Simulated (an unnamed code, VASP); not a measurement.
## V2GeO2: VASP beside the unnamed code

```
CELL_PARAMETERS angstrom
2.89446 0.00000 0.00000
-1.44723 2.50668 0.00000
0.00000 0.00000 9.91142
ATOMIC_POSITIONS crystal
V 0.33333 0.66667 0.78026
V 0.66667 0.33333 0.21974
Ge 0.00000 0.00000 0.00000
O 0.00000 0.00000 0.68773
O 0.00000 0.00000 0.31227
```

Alike in both runs: functional PBE; k mesh 12 × 12 × 4; occupations gaussian, width 0.1 eV; collinear spin.

The unnamed code relaxed the structure, and its values are those at the end. VASP's run is a single point on that final structure, the one shown.

|  | VASP | unnamed code |
| --- | --- | --- |
| version | VASP 6.6.1 | unnamed code |
| potentials or method | VASP PAW PBE potentials, release 64 (V_sv, Ge_d, O) | scalar-relativistic, plane waves, PAW |
| plane-wave cutoff (eV) | 520 | 420 |
| valence electrons in the cell | 52 | 52 |

```csv
,VASP,unnamed code,unnamed code less VASP
gap on the k mesh at the Fermi level (eV),none,none,-
pressure (GPa),-0.6,0.0,+0.58
rms of the force components (eV/Å),0.154,0.000,-0.1535
net moment per atom (μB),0.00,0.37,+0.374
size of the moment on the site where the two differ most (μB),0.00,0.65,+0.647
```

The net moments are unlike, so the other rows may belong to different states. Site moments also hang on the region over which each program counts them. A gap of «none» marks a metal or a gap that the smearing closes.

Time and hardware:

|  | VASP | unnamed code |
| --- | --- | --- |
| wall time | not given | 240 s |
| run on | 1 core | 1 thread |
| processor | Intel Xeon 8259CL | Intel Xeon Platinum 8259CL (Skylake/Cascade Lake) |
| launch command | `mpirun -np 1 vasp_std > vasp.out` | `dft run input.yaml --threads 1 --pin off --max-ram 2560MiB --backend cpu --events-out ev --progress --plain --runs-dir out` |

Each run was timed once on a shared host, so it is rough. The unnamed code's time covers its whole relaxation, of 11 steps. The unnamed code was a development build.
